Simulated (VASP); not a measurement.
# BeH2O2 (P2_12_12_1) in VASP: a series of runs

The runs below take BeH2O2 through electric field gradients, with r2SCAN.

All numbers are computed with VASP 6.6.1; they aren't measurements. Logs are shortened: lines on timing, memory, paths and dates and some standing lists are left out, and cuts for length are marked.

## Step 1: The cell of the first run

Symmetry: P2_12_12_1, No. 19, orthorhombic system. The conventional cell has a = 4.503 Å, b = 4.594 Å, c = 6.991 Å, α = 90.00°, β = 90.00°, γ = 90.00°. Within 2.3 Å of Be (site symmetry 1) lie 4 O at 1.61 to 1.64 Å and 4 H at 2.13 to 2.25 Å. Within 1.3 Å of H (site symmetry 1) lie 1 O at 0.97 Å. H (site symmetry 1) has 1 O at 0.97 Å within 1.3 Å. O (site symmetry 1) has 1 H at 0.97 Å within 1.3 Å. Within 1.3 Å of O (site symmetry 1) lie 1 H at 0.97 Å.

## Step 2: Electric field gradients, r2SCAN (7.23 Å³/atom)

POSCAR

```
BeH2O2
1.0
    4.5031722376      0.0000000000      0.0000000000
    0.0000000000      4.5944554404      0.0000000000
    0.0000000000      0.0000000000      6.9911609928
Be H O
4 8 8
Direct
    0.0364798067      0.7002019792      0.6260597783
    0.4635201933      0.2997980208      0.1260597783
    0.5364798067      0.7997980208      0.3739402217
    0.9635201933      0.2002019792      0.8739402217
    0.2726927173      0.0931750884      0.5686851651
    0.2273072827      0.9068249116      0.0686851651
    0.7726927173      0.4068249116      0.4313148349
    0.7273072827      0.5931750884      0.9313148349
    0.3531494969      0.4245371716      0.7819456212
    0.1468505031      0.5754628284      0.2819456212
    0.8531494969      0.0754628284      0.2180543788
    0.6468505031      0.9245371716      0.7180543788
    0.1824436033      0.1102862825      0.0495002097
    0.3175563967      0.8897137175      0.5495002097
    0.6824436033      0.3897137175      0.9504997903
    0.8175563967      0.6102862825      0.4504997903
    0.1557047981      0.4080398226      0.7286911842
    0.3442952019      0.5919601774      0.2286911842
    0.6557047981      0.0919601774      0.2713088158
    0.8442952019      0.9080398226      0.7713088158
```

INCAR.step1

```
SYSTEM = BeH2O2
PREC = Accurate ; ENCUT = 520
ISMEAR = -1 ; SIGMA = 0.02
LREAL = Auto ; LASPH = .True.
NELM = 80 ; NBANDS = 48
GGA = PE ; ALGO = Normal
EDIFF = 1E-4 ; LWAVE = .True.
LCHARG = .False.
```

INCAR.step2

```
SYSTEM = BeH2O2
PREC = Accurate ; ENCUT = 520
EDIFF = 1E-8 ; ISMEAR = -1
SIGMA = 0.02 ; LREAL = Auto
LASPH = .True. ; NELM = 80
ALGO = Normal ; ISIF = 2
LWAVE = .False. ; LCHARG = .False.
METAGGA = R2SCAN ; LMIXTAU = .True.
LEFG = .True. ; NBANDS = 48
ISTART = 1
```

KPOINTS

```
Automatic mesh
0
Gamma
  5 5 3
  0 0 0
```

Potentials or basis: VASP PAW PBE potentials, release 64 (Be, H, O).

Started as:

```bash
$ cat potpaw_PBE.64/Be/POTCAR potpaw_PBE.64/H/POTCAR potpaw_PBE.64/O/POTCAR > POTCAR
$ cp INCAR.step1 INCAR
$ mpirun -np 1 vasp_std > vasp.out
$ cp INCAR.step2 INCAR
$ mpirun -np 1 vasp_std > vasp.out
```

OUTCAR:

```text
SYSTEM = BeH2O2
   PREC = Accurate
   ENCUT = 520
   EDIFF = 1E-8
   ISMEAR = -1
   LREAL = Auto
   LASPH = .True.
   NELM = 80
   ISIF = 2
   METAGGA = R2SCAN
   ISTART = 1

 ion  position               nearest neighbor table
   1  0.036  0.700  0.626-  17 1.61  14 1.63  16 1.63  20 1.64
   2  0.464  0.300  0.126-  18 1.61  13 1.63  15 1.63  19 1.64
   3  0.536  0.800  0.374-  19 1.61  16 1.63  14 1.63  18 1.64
   4  0.964  0.200  0.874-  20 1.61  15 1.63  13 1.63  17 1.64
   5  0.273  0.093  0.569-  14 0.97
   6  0.227  0.907  0.069-  13 0.97
   7  0.773  0.407  0.431-  16 0.97
   8  0.727  0.593  0.931-  15 0.97
   9  0.353  0.425  0.782-  17 0.97
  10  0.147  0.575  0.282-  18 0.97
  11  0.853  0.075  0.218-  19 0.97
  12  0.647  0.925  0.718-  20 0.97
  13  0.182  0.110  0.050-   6 0.97   2 1.63   4 1.63
  14  0.318  0.890  0.550-   5 0.97   1 1.63   3 1.63
  15  0.682  0.390  0.950-   8 0.97   4 1.63   2 1.63
  16  0.818  0.610  0.450-   7 0.97   3 1.63   1 1.63
  17  0.156  0.408  0.729-   9 0.97   1 1.61   4 1.64
  18  0.344  0.592  0.229-  10 0.97   2 1.61   3 1.64
  19  0.656  0.092  0.271-  11 0.97   3 1.61   2 1.64
  20  0.844  0.908  0.771-  12 0.97   4 1.61   1 1.64

  LATTYP: Found a simple orthorhombic cell.
 ALAT       =     4.5031722376
 B/A-ratio  =     1.0202708664
 C/A-ratio  =     1.5524969119

  Lattice vectors:

 A1 = (   4.5031722376,   0.0000000000,   0.0000000000)
 A2 = (   0.0000000000,   4.5944554404,   0.0000000000)
 A3 = (   0.0000000000,   0.0000000000,   6.9911609928)

Analysis of symmetry for initial positions (statically):
=====================================================================
 Subroutine PRICEL returns:
 Original cell was already a primitive cell.

 Routine SETGRP: Setting up the symmetry group for a
 simple orthorhombic supercell.

 Subroutine GETGRP returns: Found  4 space group operations
 (whereof  1 operations were pure point group operations)
 out of a pool of  8 trial point group operations.

The static configuration has the point symmetry C_1 .
 The point group associated with its full space group is D_2 .

Analysis of symmetry for dynamics (positions and initial velocities):
=====================================================================
 Subroutine PRICEL returns:
 Original cell was already a primitive cell.

 Routine SETGRP: Setting up the symmetry group for a
 simple orthorhombic supercell.

 Subroutine GETGRP returns: Found  4 space group operations
 (whereof  1 operations were pure point group operations)
 out of a pool of  8 trial point group operations.

The dynamic configuration has the point symmetry C_1 .
 The point group associated with its full space group is D_2 .

 Subroutine INISYM returns: Found  4 space group operations
 (whereof  1 operations are pure point group operations),
 and found     1 'primitive' translations

----------------------------------------------------------------------------------------

                                     Primitive cell

  volume of cell :     144.6445

  direct lattice vectors                    reciprocal lattice vectors
     4.503172238  0.000000000  0.000000000     0.222065679  0.000000000  0.000000000
     0.000000000  4.594455440  0.000000000     0.000000000  0.217653651  0.000000000
     0.000000000  0.000000000  6.991160993     0.000000000  0.000000000  0.143037759

  length of vectors
     4.503172238  4.594455440  6.991160993     0.222065679  0.217653651  0.143037759

  position of ions in fractional coordinates (direct lattice)
     0.036479807  0.700201979  0.626059778
     0.463520193  0.299798021  0.126059778
     0.536479807  0.799798021  0.373940222
     0.963520193  0.200201979  0.873940222
     0.272692717  0.093175088  0.568685165
[... 104 lines left out ...]
   LREAL  =      T    real-space projection
   EDIFFG = 0.1E-06   stopping-criterion for IOM
   NSW    =      0    number of steps for IOM
   IBRION =     -1    ionic relax: 0-MD 1-quasi-New 2-CG
   NFREE  =      0    steps in history (QN), initial steepest desc. (CG)
   ISIF   =      2    stress and relaxation
   ISYM   =      2    0-nonsym 1-usesym 2-fastsym
   POTIM  = 0.5000    time-step for ionic-motion
   TEBEG  =    0.0;   TEEND  =   0.0 temperature during run
   PSTRESS=    0.0 pullay stress
   NELECT =      64.0000    total number of electrons
   NUPDOWN=      -1.0000    fix difference up-down
   EMIN   =  10.00;   EMAX   =-10.00  energy-range for DOS
   EFERMI =   0.00;   METHOD = LEGACY
   ISMEAR =    -1;   SIGMA  =   0.02  broadening in eV -4-tet -1-fermi 0-gaus
   EFERMI_NEDOS =   21; number of points for ismear=-14 and -15
   IALGO  =     38    algorithm
   IMIX   =      4    mixing-type and parameters
     AMIX     =   0.40;   BMIX     =  1.00
     AMIX_MAG =   1.60;   BMIX_MAG =  1.00
  volume/ion in A,a.u.               =       7.23        48.81
  Fermi-wavevector in a.u.,A,eV,Ry     =   1.247482  2.357399 21.173531  1.556211
  Thomas-Fermi vector in A             =   2.381612
   LORBIT       =      0    0 simple, 1 ext, 2 COOP (PROOUT), +10 PAW based schemes
   METAGGA = R2SCAN    functional components
   LHFCALC =     F    Hartree Fock is set to
   AEXX    =    0.0000 exact exchange contribution
   IVDW    =     0    specifies the selected vdW correction
   LEPSILON=     F    determine dielectric tensor
   LRPA    =     F    only Hartree local field effects (RPA)
 non-spin polarized calculation
  energy-cutoff  :      520.00
  volume of cell :      144.64
 maximum number of plane-waves:      3915
 NGX is ok and might be reduce to    36
   NGX = 17   NGY = 17   NGZ = 25

 number of electron      63.9999985 magnetization

 Free energy of the ion-electron system (eV)
  ---------------------------------------------------
  ext. energy  EPLUGINS =         0.00000000
  ---------------------------------------------------
  free energy    TOTEN  =      -129.37199772 eV

  energy without entropy =     -129.37199772  energy(sigma->0) =     -129.37199772

 E-fermi :  -0.2301     XC(G=0):  -9.8528

 val. band max:       -0.6939883670   @ k =   0.0000   0.0000   0.0000
 cond. band min:       5.5017891836   @ k =   0.0000   0.0000   0.0000
 fundamental gap:      6.1957775506
 Fermi energy:        -0.2300957714

 k-point     1 :       0.0000    0.0000    0.0000
  band No.  band energies     occupation
      1     -20.4967      2.00000
      2     -19.7652      2.00000
      3     -19.5826      2.00000
      4     -19.1799      2.00000
      5     -19.1568      2.00000
      6     -19.1214      2.00000
[... 835 lines left out ...]
     43      12.7661      0.00000
     44      12.9974      0.00000
 [bands above 44 left out]

------------------------ aborting loop because EDIFF is reached ----------------------------------------

  FORCE on cell =-STRESS in cart. coord.  units (eV):
  Direction    XX          YY          ZZ          XY          YZ          ZX
  --------------------------------------------------------------------------------------
  -------------------------------------------------------------------------------------
  Total        2.4396738      3.1626629      0.6719808      0.0000000      0.0000000      0.0000000
  in kB       27.0234283     35.0317300      7.4433005      0.0000000      0.0000000      0.0000000
  external PRESSURE =      23.1661529 kB  Pullay stress =       0.0000000 kB

 VOLUME and BASIS-vectors are now :
 -----------------------------------------------------------------------------
  energy-cutoff  :      520.00
  volume of cell :      144.64
      direct lattice vectors                 reciprocal lattice vectors
     4.503172238  0.000000000  0.000000000     0.222065679  0.000000000  0.000000000
     0.000000000  4.594455440  0.000000000     0.000000000  0.217653651  0.000000000
     0.000000000  0.000000000  6.991160993     0.000000000  0.000000000  0.143037759

 POSITION                                       TOTAL-FORCE (eV/Angst)
 -----------------------------------------------------------------------------------
      0.16427      3.21705      4.37688         0.014320     -0.020655      0.001974
      2.08731      1.37741      0.88130        -0.014320      0.020655      0.001974
      2.41586      3.67464      2.61428         0.014320      0.020655     -0.001974
      4.33890      0.91982      6.10986        -0.014320     -0.020655     -0.001974
      1.22798      0.42809      3.97577        -0.095548      0.458420      0.080976
      1.02360      4.16637      0.48019         0.095548     -0.458420      0.080976
[... 12 lines left out ...]
      2.95275      0.42251      1.89676        -0.241885      0.065727      0.191927
      3.80201      4.17195      5.39234         0.241885     -0.065727      0.191927
 -----------------------------------------------------------------------------------
    total drift:                               -0.000000      0.000000     -0.000000

  FREE ENERGIE OF THE ION-ELECTRON SYSTEM (eV)
  ---------------------------------------------------
  free  energy   TOTEN  =      -129.3719977160 eV

  energy  without entropy=     -129.3719977160  energy(sigma->0) =     -129.37199772

 Electric field gradients (V/A^2)
---------------------------------------------------------------------
 ion       V_xx      V_yy      V_zz      V_xy      V_xz      V_yz
---------------------------------------------------------------------
   1      -0.165    -0.637     0.801     0.068    -0.366     0.344
   2      -0.165    -0.637     0.801     0.068     0.366    -0.344
   3      -0.165    -0.637     0.801    -0.068     0.366     0.344
   4      -0.165    -0.637     0.801    -0.068    -0.366    -0.344
   5     -17.240    36.982   -19.742   -11.308    -2.267     6.860
   6     -17.240    36.982   -19.742   -11.308     2.267    -6.860
[... 12 lines left out ...]
  19      85.063   -46.267   -38.796   -16.084   -52.908   -16.385
  20      85.063   -46.267   -38.796   -16.084    52.908    16.385
---------------------------------------------------------------------

 Electric field gradients after diagonalization (V/A^2)
 (convention: |V_zz| > |V_xx| > |V_yy|)
----------------------------------------------------------------------
 ion       V_xx      V_yy      V_zz     asymmetry (V_yy - V_xx)/ V_zz
----------------------------------------------------------------------
   1      -0.757    -0.226     0.982       0.540
   2      -0.757    -0.226     0.982       0.540
   3      -0.757    -0.226     0.982       0.540
   4      -0.757    -0.226     0.982       0.540
   5     -21.081   -19.024    40.105       0.051
   6     -21.081   -19.024    40.105       0.051
[... 12 lines left out ...]
  19     -74.263   -30.919   105.182       0.412
  20     -74.263   -30.919   105.182       0.412
----------------------------------------------------------------------

           NMR quadrupolar parameters

 Cq : quadrupolar parameter    Cq=e*Q*V_zz/h
 eta: asymmetry parameters     (V_yy - V_xx)/ V_zz
 Q  : nuclear electric quadrupole moment in mb (millibarn)
----------------------------------------------------------------------
 ion       Cq(MHz)       eta       Q (mb)
----------------------------------------------------------------------
   1       0.002       0.540       1.000
   2       0.002       0.540       1.000
   3       0.002       0.540       1.000
   4       0.002       0.540       1.000
   5       0.097       0.051       1.000
   6       0.097       0.051       1.000
[... 12 lines left out ...]
  19       0.254       0.412       1.000
  20       0.254       0.412       1.000
----------------------------------------------------------------------
```

It took 5.8 min on 1 thread of AMD EPYC 9R45 (Zen 5), shared host; peak memory 0.28 GiB.

What came out:

| Item | Value |
| --- | --- |
| Free energy | -129.3720 eV |
| Pressure | 2.3 GPa |
| Largest force | 0.475 eV/Å |
| Band gap on the k mesh | 6.20 eV |
| Largest electric field gradient by atom | Be +1.0; H +40.1, +39.6 (each value once); O +105.9, +105.2 (each value once) V/Å² |

Forces in eV/Å, atoms in the order of the input:
```
Be   0.014 -0.021  0.002
Be  -0.014  0.021  0.002
Be   0.014  0.021 -0.002
Be  -0.014 -0.021 -0.002
H   -0.096  0.458  0.081
H    0.096 -0.458  0.081
H   -0.096 -0.458 -0.081
H    0.096  0.458 -0.081
H    0.440  0.026  0.175
H   -0.440 -0.026  0.175
H    0.440 -0.026 -0.175
H   -0.440  0.026 -0.175
O   -0.117  0.266  0.009
O    0.117 -0.266  0.009
O   -0.117 -0.266 -0.009
O    0.117  0.266 -0.009
O   -0.242 -0.066 -0.192
O    0.242  0.066 -0.192
O   -0.242  0.066  0.192
O    0.242 -0.066  0.192
```

Levels at points of the mesh, in eV from the valence-band top:
```
           k point  band 28  band 29  band 30  band 31  band 32  band 33  band 34  band 35  band 36  band 37
(0.00, 0.00, 0.00)    -0.39    -0.28    -0.16    -0.03     0.00     6.20     9.28     9.57     9.98    10.06
```

Electric field gradients, principal values (V/Å²):
| atom | least | middle | greatest (by size) |
| --- | --- | --- | --- |
| 1 Be | -0.226 | -0.757 | 0.982 |
| 2 Be | -0.226 | -0.757 | 0.982 |
| 3 Be | -0.226 | -0.757 | 0.982 |
| 4 Be | -0.226 | -0.757 | 0.982 |
| 5 H | -19.024 | -21.081 | 40.105 |
| 6 H | -19.024 | -21.081 | 40.105 |
| 7 H | -19.024 | -21.081 | 40.105 |
| 8 H | -19.024 | -21.081 | 40.105 |
| 9 H | -18.893 | -20.714 | 39.607 |
| 10 H | -18.893 | -20.714 | 39.607 |
| 11 H | -18.893 | -20.714 | 39.607 |
| 12 H | -18.893 | -20.714 | 39.607 |
| 13 O | -30.266 | -75.637 | 105.903 |
| 14 O | -30.266 | -75.637 | 105.903 |
| 15 O | -30.266 | -75.637 | 105.903 |
| 16 O | -30.266 | -75.637 | 105.903 |
| 17 O | -30.919 | -74.263 | 105.182 |
| 18 O | -30.919 | -74.263 | 105.182 |
| 19 O | -30.919 | -74.263 | 105.182 |
| 20 O | -30.919 | -74.263 | 105.182 |

Caveat: without QUAD_EFG the Cq values of the log hold for a quadrupole moment of 1 mb, not for the nuclei; the PAW data sets were made with another functional, which shifts forces and pressure a little. A k mesh can miss the band edges.

(Continued in part 2 of 4.)
